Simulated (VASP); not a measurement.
# Cd4Se (P-4m2) in VASP: single point with r2SCAN

Aim: the single point of Cd4Se with r2SCAN.

All numbers are computed with VASP 6.6.1; they aren't measurements. Logs are shortened: lines on timing, memory, paths and dates and some standing lists are left out, and cuts for length are marked.

## (1) The cell of the first run

The structure is tetragonal, space group P-4m2 (No. 115). The conventional cell has a = 4.240 Å, b = 4.240 Å, c = 7.845 Å, α = 90.00°, β = 90.00°, γ = 90.00°. Cd (site symmetry 2mm) has 2 Se at 2.71 Å and 4 Cd at 3.08 Å within 3.6 Å. Cd (site symmetry -4m2) has 8 Cd at 3.00 to 3.08 Å and 2 Se at 3.92 Å within 4.0 Å. Cd (site symmetry -4m2) has 8 Cd at 3.00 to 3.08 Å within 3.9 Å. Se (site symmetry -4m2) has 4 Cd at 2.71 Å within 3.6 Å.

## (2) Single point, r2SCAN

POSCAR

```
Cd4Se
1.0
    4.2395343007      0.0000000000      0.0000000000
    0.0000000000      4.2395343007      0.0000000000
    0.0000000000      0.0000000000      7.8446134626
Cd Se
4 1
Direct
    0.5000000000      0.0000000000      0.7839837948
    0.0000000000      0.5000000000      0.2160162052
    0.0000000000      0.0000000000      0.5000000000
    0.5000000000      0.5000000000      0.5000000000
    0.0000000000      0.0000000000      0.0000000000
```

INCAR.step1

```
SYSTEM = Cd4Se
PREC     = Accurate       ! precision mode
ENCUT    = 550            ! plane-wave cutoff, eV
ISMEAR   = 0              ! smearing method
SIGMA    = 0.1            ! smearing width, eV
LREAL    = .False.        ! projectors in reciprocal space
LASPH    = .True.         ! aspherical terms in the spheres
NELM     = 120            ! most SCF steps
NBANDS   = 35             ! bands
GGA      = PE             ! functional
ALGO     = Normal         ! electronic algorithm
EDIFF    = 1E-5           ! SCF threshold, eV
LWAVE    = .True.         ! write WAVECAR
LCHARG   = .False.        ! write CHGCAR
GGA_COMPAT= .False.
```

INCAR.step2

```
SYSTEM = Cd4Se
PREC     = Accurate       ! precision mode
ENCUT    = 550            ! plane-wave cutoff, eV
EDIFF    = 1E-6           ! SCF threshold, eV
ISMEAR   = 0              ! smearing method
SIGMA    = 0.1            ! smearing width, eV
LREAL    = .False.        ! projectors in reciprocal space
LASPH    = .True.         ! aspherical terms in the spheres
NELM     = 120            ! most SCF steps
ALGO     = Normal         ! electronic algorithm
ISIF     = 2              ! what is computed and relaxed
LWAVE    = .False.        ! write WAVECAR
LCHARG   = .True.         ! write CHGCAR
METAGGA  = R2SCAN         ! meta-GGA
LMIXTAU  = .True.       
LELF     = .True.         ! ELF
LVHAR    = .True.       
NBANDS   = 35             ! bands
ISTART   = 1            
GGA_COMPAT= .False.
```

KPOINTS

```
Automatic mesh
0
Gamma
  8 8 4
  0 0 0
```

Potentials or basis: VASP PAW PBE potentials, release 64 (Cd, Se).

On the command line:

```
$ cat potpaw_PBE.64/Cd/POTCAR potpaw_PBE.64/Se/POTCAR > POTCAR
$ cp INCAR.step1 INCAR
$ mpirun -np 1 vasp_std > vasp.out
$ cp INCAR.step2 INCAR
$ mpirun -np 1 vasp_std > vasp.out
```

OUTCAR:

```text
SYSTEM = Cd4Se
   PREC = Accurate
   ENCUT = 550
   EDIFF = 1E-6
   ISMEAR = 0
   LREAL = .False.
   LASPH = .True.
   NELM = 120
   ISIF = 2
   METAGGA = R2SCAN
   ISTART = 1

 ion  position               nearest neighbor table
   1  0.500  0.000  0.784-   5 2.71   5 2.71   3 3.08   4 3.08   3 3.08   4 3.08
   2  0.000  0.500  0.216-   5 2.71   5 2.71   3 3.08   3 3.08   4 3.08   4 3.08
   3  0.000  0.000  0.500-   4 3.00   4 3.00   4 3.00   4 3.00   2 3.08   1 3.08   1 3.08   2 3.08

   4  0.500  0.500  0.500-   3 3.00   3 3.00   3 3.00   3 3.00   2 3.08   2 3.08   1 3.08   1 3.08

   5  0.000  0.000  0.000-   1 2.71   2 2.71   2 2.71   1 2.71

  LATTYP: Found a simple tetragonal cell.
 ALAT       =     4.2395343007
 C/A-ratio  =     1.8503479171

  Lattice vectors:

 A1 = (   4.2395343007,   0.0000000000,   0.0000000000)
 A2 = (   0.0000000000,   4.2395343007,   0.0000000000)
 A3 = (   0.0000000000,   0.0000000000,   7.8446134626)

Analysis of symmetry for initial positions (statically):
=====================================================================
 Subroutine PRICEL returns:
 Original cell was already a primitive cell.

 Routine SETGRP: Setting up the symmetry group for a
 simple tetragonal supercell.

 Subroutine GETGRP returns: Found  8 space group operations
 (whereof  8 operations were pure point group operations)
 out of a pool of 16 trial point group operations.

The static configuration has the point symmetry D_2d.

Analysis of symmetry for dynamics (positions and initial velocities):
=====================================================================
 Subroutine PRICEL returns:
 Original cell was already a primitive cell.

 Routine SETGRP: Setting up the symmetry group for a
 simple tetragonal supercell.

 Subroutine GETGRP returns: Found  8 space group operations
 (whereof  8 operations were pure point group operations)
 out of a pool of 16 trial point group operations.

The dynamic configuration has the point symmetry D_2d.

 Subroutine INISYM returns: Found  8 space group operations
 (whereof  8 operations are pure point group operations),
 and found     1 'primitive' translations

----------------------------------------------------------------------------------------

                                     Primitive cell

  volume of cell :     140.9963

  direct lattice vectors                    reciprocal lattice vectors
     4.239534301  0.000000000  0.000000000     0.235874964  0.000000000  0.000000000
     0.000000000  4.239534301  0.000000000     0.000000000  0.235874964  0.000000000
     0.000000000  0.000000000  7.844613463     0.000000000  0.000000000  0.127476007

  length of vectors
     4.239534301  4.239534301  7.844613463     0.235874964  0.235874964  0.127476007

  position of ions in fractional coordinates (direct lattice)
     0.500000000  0.000000000  0.783983795
     0.000000000  0.500000000  0.216016205
     0.000000000  0.000000000  0.500000000
     0.500000000  0.500000000  0.500000000
     0.000000000  0.000000000  0.000000000

  ion indices of the primitive-cell ions
   primitive index   ion index
                 1           1
                 2           2
                 3           3
                 4           4
                 5           5

----------------------------------------------------------------------------------------

 KPOINTS: Automatic mesh

Automatic generation of k-mesh.
 Grid dimensions read from file:
 generate k-points for:    8    8    4

 Generating k-lattice:

  Cartesian coordinates                     Fractional coordinates (reciprocal lattice)
     0.029484370  0.000000000  0.000000000     0.125000000  0.000000000  0.000000000
     0.000000000  0.029484370  0.000000000     0.000000000  0.125000000  0.000000000
     0.000000000  0.000000000  0.031869002     0.000000000  0.000000000  0.250000000

  Length of vectors
     0.029484370  0.029484370  0.031869002

  Shift w.r.t. Gamma in fractional coordinates (k-lattice)
     0.000000000  0.000000000  0.000000000

 Subroutine IBZKPT returns following result:
 ===========================================

 Found     45 irreducible k-points:

 Following reciprocal coordinates:
            Coordinates               Weight
  0.000000  0.000000  0.000000      1.000000
  0.125000  0.000000  0.000000      4.000000
  0.250000  0.000000  0.000000      4.000000
  0.375000  0.000000  0.000000      4.000000
  0.500000  0.000000  0.000000      2.000000
  0.125000  0.125000  0.000000      4.000000
[... 16 lines left out ...]
  0.375000  0.125000  0.250000     16.000000
  0.500000  0.125000  0.250000      8.000000
 [... further k-points ...]
   k-points           NKPTS =     45   k-points in BZ     NKDIM =     45   number of bands    NBANDS=     35
   number of dos      NEDOS =    301   number of ions     NIONS =      5
   total plane-waves  NPLWV =  61440
   dimension x,y,z NGX =    32 NGY =   32 NGZ =   60
   dimension x,y,z NGXF=    64 NGYF=   64 NGZF=  120
   ions per type =               4   1
   NGX,Y,Z   is equivalent  to a cutoff of  12.55, 12.55, 12.72 a.u.
   NGXF,Y,Z  is equivalent  to a cutoff of  25.10, 25.10, 25.43 a.u.
 SYSTEM =  Cd4Se
   PREC   = accura    normal or accurate (medium, high low for compatibility)
   ISTART =      1    job   : 0-new  1-cont  2-samecut
   ICHARG =      0    charge: 1-file 2-atom 10-const
   ISPIN  =      1    spin polarized calculation?
   LNONCOLLINEAR =      F non collinear calculations
   LSORBIT =      F    spin-orbit coupling
   LASPH  =      T    aspherical Exc in radial PAW
   ENCUT  =  550.0 eV  40.42 Ry    6.36 a.u.   8.11  8.11 15.00*2*pi/ulx,y,z
   NELM   =    120;   NELMIN=  2; NELMDL=  0     # of ELM steps
   EDIFF  = 0.1E-05   stopping-criterion for ELM
   LREAL  =      F    real-space projection
   EDIFFG = 0.1E-04   stopping-criterion for IOM
   NSW    =      0    number of steps for IOM
   IBRION =     -1    ionic relax: 0-MD 1-quasi-New 2-CG
   NFREE  =      0    steps in history (QN), initial steepest desc. (CG)
   ISIF   =      2    stress and relaxation
   ISYM   =      2    0-nonsym 1-usesym 2-fastsym
   POTIM  = 0.5000    time-step for ionic-motion
   TEBEG  =    0.0;   TEEND  =   0.0 temperature during run
   PSTRESS=    0.0 pullay stress
   NELECT =      54.0000    total number of electrons
   NUPDOWN=      -1.0000    fix difference up-down
   EMIN   =  10.00;   EMAX   =-10.00  energy-range for DOS
   EFERMI =   0.00;   METHOD = LEGACY
   ISMEAR =     0;   SIGMA  =   0.10  broadening in eV -4-tet -1-fermi 0-gaus
   EFERMI_NEDOS =   21; number of points for ismear=-14 and -15
   IALGO  =     38    algorithm
   IMIX   =      4    mixing-type and parameters
     AMIX     =   0.40;   BMIX     =  1.00
     AMIX_MAG =   1.60;   BMIX_MAG =  1.00
  volume/ion in A,a.u.               =      28.20       190.30
  Fermi-wavevector in a.u.,A,eV,Ry     =   1.188877  2.246651 19.230851  1.413428
  Thomas-Fermi vector in A             =   2.324996
   LORBIT       =      0    0 simple, 1 ext, 2 COOP (PROOUT), +10 PAW based schemes
   METAGGA = R2SCAN    functional components
   LHFCALC =     F    Hartree Fock is set to
   AEXX    =    0.0000 exact exchange contribution
   IVDW    =     0    specifies the selected vdW correction
   LEPSILON=     F    determine dielectric tensor
   LRPA    =     F    only Hartree local field effects (RPA)
 non-spin polarized calculation
 Gauss-broadening in eV      SIGMA  =   0.10
  energy-cutoff  :      550.00
  volume of cell :      141.00
 maximum number of plane-waves:      4160
   NGX = 17   NGY = 17   NGZ = 31

 number of electron      54.0000034 magnetization

 Free energy of the ion-electron system (eV)
  ---------------------------------------------------
  ext. energy  EPLUGINS =         0.00000000
  ---------------------------------------------------
  free energy    TOTEN  =       -95.37274644 eV

  energy without entropy =      -95.36716377  energy(sigma->0) =      -95.36995510

 E-fermi :   1.5624     XC(G=0):  -9.8520

 val. band max:        1.5337753813   @ k =   0.3750   0.3750   0.5000
 cond. band min:       1.5849617049   @ k =   0.5000   0.2500   0.5000
 fundamental gap:      0.0511863236
 Fermi energy:         1.5623767183

 k-point     1 :       0.0000    0.0000    0.0000
  band No.  band energies     occupation
      1     -12.3013      2.00000
      2      -8.6137      2.00000
      3      -8.5269      2.00000
      4      -8.3446      2.00000
      5      -8.3039      2.00000
      6      -8.3039      2.00000
[... 27 lines left out ...]
     34       6.7632      0.00000
     35       7.1156      0.00000

 k-point     2 :       0.1250    0.0000    0.0000
  band No.  band energies     occupation
      1     -12.2799      2.00000
      2      -8.5683      2.00000
      3      -8.4830      2.00000
      4      -8.3211      2.00000
      5      -8.2877      2.00000
      6      -8.2575      2.00000
[... 27 lines left out ...]
     34       7.0831      0.00000
     35       7.9694      0.00000

 k-point     3 :       0.2500    0.0000    0.0000
  band No.  band energies     occupation
      1     -12.2279      2.00000
      2      -8.4382      2.00000
      3      -8.3631      2.00000
      4      -8.2674      2.00000
      5      -8.2402      2.00000
      6      -8.1253      2.00000
[... 27 lines left out ...]
     34       7.5200      0.00000
     35       8.5749      0.00000
[... 723 lines left out ...]
 k-point    23 :       0.3750    0.1250    0.2500
  band No.  band energies     occupation
      1     -12.1546      2.00000
      2      -8.3020      2.00000
      3      -8.2369      2.00000
      4      -8.1842      2.00000
      5      -8.0972      2.00000
      6      -8.0245      2.00000
[... 27 lines left out ...]
     34       7.7228      0.00000
     35       8.1185      0.00000

 k-point    24 :       0.5000    0.1250    0.2500
  band No.  band energies     occupation
      1     -12.1332      2.00000
      2      -8.1870      2.00000
      3      -8.1694      2.00000
      4      -8.1449      2.00000
      5      -8.1156      2.00000
      6      -7.9634      2.00000
[... 27 lines left out ...]
     34       7.5573      0.00000
     35       7.9533      0.00000

 [... further k-points ...]

------------------------ aborting loop because EDIFF is reached ----------------------------------------

  FORCE on cell =-STRESS in cart. coord.  units (eV):
  Direction    XX          YY          ZZ          XY          YZ          ZX
  --------------------------------------------------------------------------------------
  -------------------------------------------------------------------------------------
  Total       -1.3828922     -1.3828922     -1.3215118      0.0000000      0.0000000      0.0000000
  in kB      -15.7141562    -15.7141562    -15.0166752      0.0000000      0.0000000      0.0000000
  external PRESSURE =     -15.4816626 kB  Pullay stress =       0.0000000 kB

 VOLUME and BASIS-vectors are now :
 -----------------------------------------------------------------------------
  energy-cutoff  :      550.00
  volume of cell :      141.00
      direct lattice vectors                 reciprocal lattice vectors
     4.239534301  0.000000000  0.000000000     0.235874964  0.000000000  0.000000000
     0.000000000  4.239534301  0.000000000     0.000000000  0.235874964  0.000000000
     0.000000000  0.000000000  7.844613463     0.000000000  0.000000000  0.127476007

 POSITION                                       TOTAL-FORCE (eV/Angst)
 -----------------------------------------------------------------------------------
      2.11977      0.00000      6.15005        -0.000000     -0.000000     -0.050252
      0.00000      2.11977      1.69456         0.000000     -0.000000      0.050252
      0.00000      0.00000      3.92231         0.000000     -0.000000      0.000000
      2.11977      2.11977      3.92231         0.000000      0.000000      0.000000
      0.00000      0.00000      0.00000         0.000000     -0.000000      0.000000
 -----------------------------------------------------------------------------------
    total drift:                                0.000000      0.000000     -0.000000

  FREE ENERGIE OF THE ION-ELECTRON SYSTEM (eV)
  ---------------------------------------------------
  free  energy   TOTEN  =       -95.3727464369 eV

  energy  without entropy=      -95.3671637653  energy(sigma->0) =      -95.36995510
```

Run time: 12 min. Hardware: 1 thread of Oxide Virtual Turin-like, shared host; peak memory 0.34 GiB.

Results:

```yaml
Free_energy: -95.3727 eV
Pressure: -1.5 GPa
Largest_force: 0.050 eV/Å
Band_gap_on_the_k_mesh: zero (bands 27 and 28 overlap by 3.35 eV)
```

Forces in eV/Å, atoms in the order of the input:
```
Cd   0.000  0.000 -0.050
Cd   0.000  0.000  0.050
Cd   0.000  0.000  0.000
Cd   0.000  0.000  0.000
Se   0.000  0.000  0.000
```

Caveat: the PAW data sets were made with another functional, which shifts forces and pressure a little.

The gap in the log of VASP goes by the Fermi energy; the results here count the filled bands.